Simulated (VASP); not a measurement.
# WS2 in VASP: relaxation of cell and atoms with LDA

Aim: the relaxation of cell and atoms of WS2 with LDA.

Program: VASP 6.6.1. These are calculated values, not measurements. Logs are shortened: lines on timing, memory, paths and dates and some standing lists are left out, and cuts for length are marked.

### Step 1. The cell of the first run

The cell holds a slab with vacuum, 3 atoms: a = 3.187 Å, b = 3.187 Å, c = 30.833 Å, α = 90.00°, β = 90.00°, γ = 120.00°.

### Step 2. Relaxation of cell and atoms, LDA

The input, INCAR:

```
SYSTEM = WS2
  ALGO = Normal
  DIPOL = 0.5 0.5 0.292
  EDIFF = 1E-7
  EDIFFG = -0.005
  ENCUT = 500
  GGA = CA
  GGA_COMPAT = .False.
  IBRION = 2
  IDIPOL = 3
  ISIF = 3
  ISMEAR = -1
  LASPH = .True.
  LATTICE_CONSTRAINTS = .TRUE. .TRUE. .FALSE.
  LCHARG = .False.
  LDIPOL = .True.
  LREAL = .False.
  LWAVE = .False.
  NELM = 120
  NELMDL = -8
  NELMIN = 4
  NSW = 80
  PREC = Accurate
  SIGMA = 0.02
```

The input, KPOINTS:

```
k-points
0
Gamma
  12 12 1
  0 0 0
```

The input, POSCAR:

```
WS2
1.0
    3.1874576040      0.0000000000      0.0000000000
   -1.5937288020      2.7604192586      0.0000000000
    0.0000000000      0.0000000000     30.8325707176
W S
1 2
Direct
    0.3333333333      0.6666666667      0.2918991116
    0.6666666667      0.3333333333      0.3428561048
    0.6666666667      0.3333333333      0.2409421184
```

Potentials or basis: VASP PAW LDA potentials, release 64 (W_sv, S).

The run is started by

```
> cat potpaw_LDA.64/W_sv/POTCAR potpaw_LDA.64/S/POTCAR > POTCAR
> mpirun -np 1 vasp_std > vasp.out
```

OUTCAR:

```text
SYSTEM = WS2
   EDIFF = 1E-7
   EDIFFG = -0.005
   ENCUT = 500
   GGA = CA
   IBRION = 2
   ISIF = 3
   ISMEAR = -1
   LASPH = .True.
   LREAL = .False.
   NELM = 120
   NELMDL = -8
   NELMIN = 4
   NSW = 80
   PREC = Accurate

 ion  position               nearest neighbor table
   1  0.333  0.667  0.292-   2 2.42   3 2.42   2 2.42   3 2.42   2 2.42   3 2.42
   2  0.667  0.333  0.343-   1 2.42   1 2.42   1 2.42
   3  0.667  0.333  0.241-   1 2.42   1 2.42   1 2.42

  LATTYP: Found a hexagonal cell.
 ALAT       =     3.1874576040
 C/A-ratio  =     9.6730920213

  Lattice vectors:

 A1 = (   3.1874576040,   0.0000000000,   0.0000000000)
 A2 = (  -1.5937288020,   2.7604192586,   0.0000000000)
 A3 = (   0.0000000000,   0.0000000000,  30.8325707176)

Analysis of symmetry for initial positions (statically):
=====================================================================
 Subroutine PRICEL returns:
 Original cell was already a primitive cell.

 Routine SETGRP: Setting up the symmetry group for a
 hexagonal supercell.

 Subroutine GETGRP returns: Found 12 space group operations
 (whereof  6 operations were pure point group operations)
 out of a pool of 24 trial point group operations.

The static configuration has the point symmetry C_3v.
 The point group associated with its full space group is D_3h.

Analysis of symmetry for dynamics (positions and initial velocities):
=====================================================================
 Subroutine PRICEL returns:
 Original cell was already a primitive cell.

 Routine SETGRP: Setting up the symmetry group for a
 hexagonal supercell.

 Subroutine GETGRP returns: Found 12 space group operations
 (whereof  6 operations were pure point group operations)
 out of a pool of 24 trial point group operations.

The dynamic configuration has the point symmetry C_3v.
 The point group associated with its full space group is D_3h.

 Subroutine INISYM returns: Found 12 space group operations
 (whereof  6 operations are pure point group operations),
 and found     1 'primitive' translations

----------------------------------------------------------------------------------------

                                     Primitive cell

  volume of cell :     271.2871

  direct lattice vectors                    reciprocal lattice vectors
     3.187457604  0.000000000  0.000000000     0.313729663  0.181131905  0.000000000
    -1.593728802  2.760419259  0.000000000     0.000000000  0.362263811  0.000000000
     0.000000000  0.000000000 30.832570718     0.000000000  0.000000000  0.032433235

  length of vectors
     3.187457604  3.187457604 30.832570718     0.362263811  0.362263811  0.032433235

  position of ions in fractional coordinates (direct lattice)
     0.333333333  0.666666667  0.291899112
     0.666666667  0.333333333  0.342856105
     0.666666667  0.333333333  0.240942118

  ion indices of the primitive-cell ions
   primitive index   ion index
                 1           1
                 2           2
                 3           3

----------------------------------------------------------------------------------------

 KPOINTS: k-points

Automatic generation of k-mesh.
 Grid dimensions read from file:
 generate k-points for:   12   12    1

 Generating k-lattice:

  Cartesian coordinates                     Fractional coordinates (reciprocal lattice)
     0.026144139  0.015094325  0.000000000     0.083333333 -0.000000000  0.000000000
     0.000000000  0.030188651  0.000000000     0.000000000  0.083333333  0.000000000
     0.000000000  0.000000000  0.032433235     0.000000000  0.000000000  1.000000000

  Length of vectors
     0.030188651  0.030188651  0.032433235

  Shift w.r.t. Gamma in fractional coordinates (k-lattice)
     0.000000000  0.000000000  0.000000000

 Subroutine IBZKPT returns following result:
 ===========================================

 Found     19 irreducible k-points:

 Following reciprocal coordinates:
            Coordinates               Weight
  0.000000  0.000000  0.000000      1.000000
  0.083333 -0.000000  0.000000      6.000000
  0.166667 -0.000000  0.000000      6.000000
  0.250000 -0.000000  0.000000      6.000000
  0.333333 -0.000000  0.000000      6.000000
  0.416667 -0.000000  0.000000      6.000000
[... 11 lines left out ...]
  0.333333  0.250000  0.000000     12.000000
  0.333333  0.333333  0.000000      2.000000
   k-points           NKPTS =     19   k-points in BZ     NKDIM =     19   number of bands    NBANDS=     17
   number of dos      NEDOS =    301   number of ions     NIONS =      3
   total plane-waves  NPLWV = 138240
   dimension x,y,z NGX =    24 NGY =   24 NGZ =  240
   dimension x,y,z NGXF=    48 NGYF=   48 NGZF=  480
   ions per type =               1   2
   NGX,Y,Z   is equivalent  to a cutoff of  12.52, 12.52, 12.94 a.u.
   NGXF,Y,Z  is equivalent  to a cutoff of  25.04, 25.04, 25.88 a.u.
 SYSTEM =  WS2
   PREC   = accura    normal or accurate (medium, high low for compatibility)
   ISTART =      0    job   : 0-new  1-cont  2-samecut
   ICHARG =      2    charge: 1-file 2-atom 10-const
   ISPIN  =      1    spin polarized calculation?
   LNONCOLLINEAR =      F non collinear calculations
   LSORBIT =      F    spin-orbit coupling
   LASPH  =      T    aspherical Exc in radial PAW
   ENCUT  =  500.0 eV  36.75 Ry    6.06 a.u.   5.81  5.81 56.21*2*pi/ulx,y,z
   NELM   =    120;   NELMIN=  4; NELMDL= -8     # of ELM steps
   EDIFF  = 0.1E-06   stopping-criterion for ELM
   LREAL  =      F    real-space projection
   EDIFFG = -.5E-02   stopping-criterion for IOM
   NSW    =     80    number of steps for IOM
   IBRION =      2    ionic relax: 0-MD 1-quasi-New 2-CG
   NFREE  =      1    steps in history (QN), initial steepest desc. (CG)
   ISIF   =      3    stress and relaxation
   ISYM   =      2    0-nonsym 1-usesym 2-fastsym
   POTIM  = 0.5000    time-step for ionic-motion
   TEBEG  =    0.0;   TEEND  =   0.0 temperature during run
   PSTRESS=    0.0 pullay stress
   NELECT =      26.0000    total number of electrons
   NUPDOWN=      -1.0000    fix difference up-down
   EMIN   =  10.00;   EMAX   =-10.00  energy-range for DOS
   EFERMI =   0.00;   METHOD = LEGACY
   ISMEAR =    -1;   SIGMA  =   0.02  broadening in eV -4-tet -1-fermi 0-gaus
   EFERMI_NEDOS =   21; number of points for ismear=-14 and -15
   IALGO  =     38    algorithm
   IMIX   =      4    mixing-type and parameters
     AMIX     =   0.40;   BMIX     =  1.00
     AMIX_MAG =   1.60;   BMIX_MAG =  1.00
  volume/ion in A,a.u.               =      90.43       610.25
  Fermi-wavevector in a.u.,A,eV,Ry     =   0.749186  1.415756  7.636670  0.561279
  Thomas-Fermi vector in A             =   1.845647
   LORBIT       =      0    0 simple, 1 ext, 2 COOP (PROOUT), +10 PAW based schemes
   GGA     = CA    functional components
   LHFCALC =     F    Hartree Fock is set to
   AEXX    =    0.0000 exact exchange contribution
   IVDW    =     0    specifies the selected vdW correction
   LEPSILON=     F    determine dielectric tensor
   LRPA    =     F    only Hartree local field effects (RPA)
 conjugate gradient relaxation of ions
 non-spin polarized calculation
  energy-cutoff  :      500.00
  volume of cell :      271.29
 maximum number of plane-waves:      6936
 NGX is ok and might be reduce to    24
   NGX = 11   NGY = 11   NGZ =113

--------------------------------------- Ionic step        1  -------------------------------------------

 number of electron      26.0000001 magnetization

 Free energy of the ion-electron system (eV)
  ---------------------------------------------------
  ext. energy  EPLUGINS =         0.00000000
  ---------------------------------------------------
  free energy    TOTEN  =       -26.09815960 eV

  energy without entropy =      -26.09815960  energy(sigma->0) =      -26.09815960

------------------------ aborting loop because EDIFF is reached ----------------------------------------

  FORCE on cell =-STRESS in cart. coord.  units (eV):
  Direction    XX          YY          ZZ          XY          YZ          ZX
  --------------------------------------------------------------------------------------
  -------------------------------------------------------------------------------------
  Total       -2.5405072     -2.5405072     -1.9439100      0.0000000      0.0000000      0.0000000
  in kB      -15.0038186    -15.0038186    -11.4804133      0.0000000      0.0000000      0.0000000
  external PRESSURE =     -13.8293502 kB  Pullay stress =       0.0000000 kB
[... 129 lines left out ...]
  FREE ENERGIE OF THE ION-ELECTRON SYSTEM (eV)
  ---------------------------------------------------
  free  energy   TOTEN  =       -26.1524768830 eV

  energy  without entropy=      -26.1524768830  energy(sigma->0) =      -26.15247688

 dipolmoment           0.000000      0.000000      0.000000 electrons x Angstroem

--------------------------------------- Ionic step        5  -------------------------------------------

 number of electron      25.9999997 magnetization

------------------------ aborting loop because EDIFF is reached ----------------------------------------
[... 32 lines left out ...]
--------------------------------------- Ionic step        6  -------------------------------------------

 number of electron      25.9999997 magnetization

 dipolmoment           0.000000      0.000000     -0.000000 electrons x Angstroem

 Free energy of the ion-electron system (eV)
  ---------------------------------------------------
  ext. energy  EPLUGINS =         0.00000000
  ---------------------------------------------------
  free energy    TOTEN  =       -26.15269964 eV

  energy without entropy =      -26.15269964  energy(sigma->0) =      -26.15269964

 E-fermi :  -2.7881     XC(G=0):  -2.6085

 val. band max:       -3.3681429198   @ k =   0.3333   0.3333   0.0000
 cond. band min:      -1.3726808599   @ k =   0.3333   0.3333   0.0000
 fundamental gap:      1.9954620600
 Fermi energy:        -2.7880547121

 k-point     1 :       0.0000    0.0000    0.0000
  band No.  band energies     occupation
      1     -76.8166      2.00000
      2     -41.3787      2.00000
      3     -41.1569      2.00000
      4     -41.1569      2.00000
      5     -18.2575      2.00000
      6     -16.5271      2.00000
[... 359 lines left out ...]
      6     -15.5414      2.00000
[... 9 lines left out ...]
     16       0.8672      0.00000
     17       2.5174      0.00000

------------------------ aborting loop because EDIFF is reached ----------------------------------------

 vacuum level on the upper side and lower side of the slab       (xc-potential included)        -0.108        -0.108

  FORCE on cell =-STRESS in cart. coord.  units (eV):
  Direction    XX          YY          ZZ          XY          YZ          ZX
  --------------------------------------------------------------------------------------
  -------------------------------------------------------------------------------------
  Total        0.0142345      0.0142345     -0.0259245      0.0000000      0.0000000      0.0000000
  in kB        0.0873279      0.0873279     -0.1590455      0.0000000      0.0000000      0.0000000
  external PRESSURE =       0.0052034 kB  Pullay stress =       0.0000000 kB
[... 18 lines left out ...]
  FREE ENERGIE OF THE ION-ELECTRON SYSTEM (eV)
  ---------------------------------------------------
  free  energy   TOTEN  =       -26.1526996423 eV

  energy  without entropy=      -26.1526996423  energy(sigma->0) =      -26.15269964

 reached required accuracy - stopping structural energy minimisation

 vacuum level on the upper side and lower side of the slab         2.464         2.464
```

Run time: 13 min. Hardware: 1 thread of AMD EPYC 7R43 (Zen 3), shared host; peak memory 0.34 GiB.

Results:

| Item | Value |
| --- | --- |
| Free energy | -26.1527 eV |
| Relaxed cell | a = 3.127 Å, b = 3.127 Å, c = 30.833 Å, α = 90.00°, β = 90.00°, γ = 120.00° |
| Space group after relaxing (to 0.1 Å) | P-6m2 (No. 187) |
| Energy gained by relaxing | 18.2 meV/atom |
| Ionic steps | 6 |
| Band gap on the k mesh | 2.00 eV |

The path:
| step | energy change (eV) | largest force (eV/Å) | pressure (GPa) | volume (Å³) |
| --- | --- | --- | --- | --- |
| 1 | 0.0000 | 0.6090 | -1.38 | 271.29 |
| 2 | 0.0488 | 1.0643 | 2.28 | 249.57 |
| 3 | -0.0543 | 0.0419 | -0.01 | 261.86 |
| 4 | -0.0543 | 0.0558 | 0.02 | 261.68 |
| 5 | -0.0545 | 0.0241 | 0.01 | 261.37 |
| 6 | -0.0545 | 0.0015 | 0.00 | 261.16 |

Final structure:
```yaml
crystal:
  lattice:
    - [3.12737, 0.00000, 0.00000]
    - [-1.56369, 2.70838, 0.00000]
    - [0.00000, 0.00000, 30.83257]
  atoms:
    - { symbol: W, position: [0.33333, 0.66667, 0.29190] }
    - { symbol: S, position: [0.66667, 0.33333, 0.34256] }
    - { symbol: S, position: [0.66667, 0.33333, 0.24124] }
```

Levels at points of the mesh, in eV from the valence-band top:
```
           k point  band 10  band 11  band 12  band 13  band 14  band 15  band 16  band 17
(0.00, 0.00, 0.00)    -2.20    -1.55    -1.55    -0.16     3.05     3.05     3.24     3.24
(0.50, 0.00, 0.00)    -3.45    -2.17    -1.12    -0.92     3.06     3.47     4.11     4.94
```

Caveat: spin-orbit coupling is left out, which moves the levels of the heavy elements.
